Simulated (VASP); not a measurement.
The system is Cr.

```
CELL_PARAMETERS angstrom
0.00000 2.52977 2.52977
2.52977 0.00000 2.52977
2.52977 2.52977 0.00000
ATOMIC_POSITIONS crystal
Cr 0.12500 0.12500 0.12500
Cr 0.87500 0.87500 0.87500
```

This isn't the form of Cr at room conditions, which is bcc.

* Program: VASP 6.6.1
* Task: relaxation of cell and atoms
* Functional: RPBE
* Potentials or basis: VASP PAW PBE potentials, release 64 (Cr_pv)
* Cutoff: 600 eV
* k mesh: 11 × 11 × 11
* Occupations: fermi-dirac, width 0.05 eV
* Spin: collinear spin, antiferromagnetic start
* Starting moments: [1.5, -1.5] μB

At the start: pressure 16.4 GPa; volume 16.19 Å³/atom.

**Question.** Where does the relaxation end?

**Answer.** Over 5 steps the energy falls by 222.3 meV/atom and the volume is 22.11 Å³/atom (+36.6 %); space group Fd-3m (No. 227, to 0.1 Å) before and after; moment 0.00 μB per cell.

Step by step:
```tsv
step	energy change (eV)	largest force (eV/Å)	pressure (GPa)	volume (Å³)
1	0.0000	0.0000	16.35	32.38
2	-0.4206	0.0000	2.46	40.76
3	-0.4417	0.0000	0.78	42.90
4	-0.4264	0.0000	-1.65	47.41
5	-0.4446	0.0000	-0.07	44.22
```

Final structure:
```cif
data_structure
_symmetry_space_group_name_H-M 'P 1'
_symmetry_Int_Tables_number 1
_cell_length_a 3.9692
_cell_length_b 3.9692
_cell_length_c 3.9692
_cell_angle_alpha 60.000
_cell_angle_beta 60.000
_cell_angle_gamma 60.000
_cell_volume 44.22
loop_
_atom_site_label
_atom_site_type_symbol
_atom_site_fract_x
_atom_site_fract_y
_atom_site_fract_z
_atom_site_occupancy
Cr1 Cr 0.12500 0.12500 0.12500 1
Cr2 Cr 0.87500 0.87500 0.87500 1
```

Caveat: the volume moved by over 15 % at a fixed basis, so the end points are rough; the antiferromagnetic order is the one typed at the start, and another may lie lower; the PAW data sets were made with another functional, which shifts forces and pressure a little.

Run time: the RPBE cell relaxation behind this (2 atoms in its input) needed 3.1 min of wall time on one MPI rank of Intel Xeon 6975P-C (Granite Rapids). Command: `mpirun -np 1 vasp_std > vasp.out`. The host was shared with other jobs, which can slow a run.
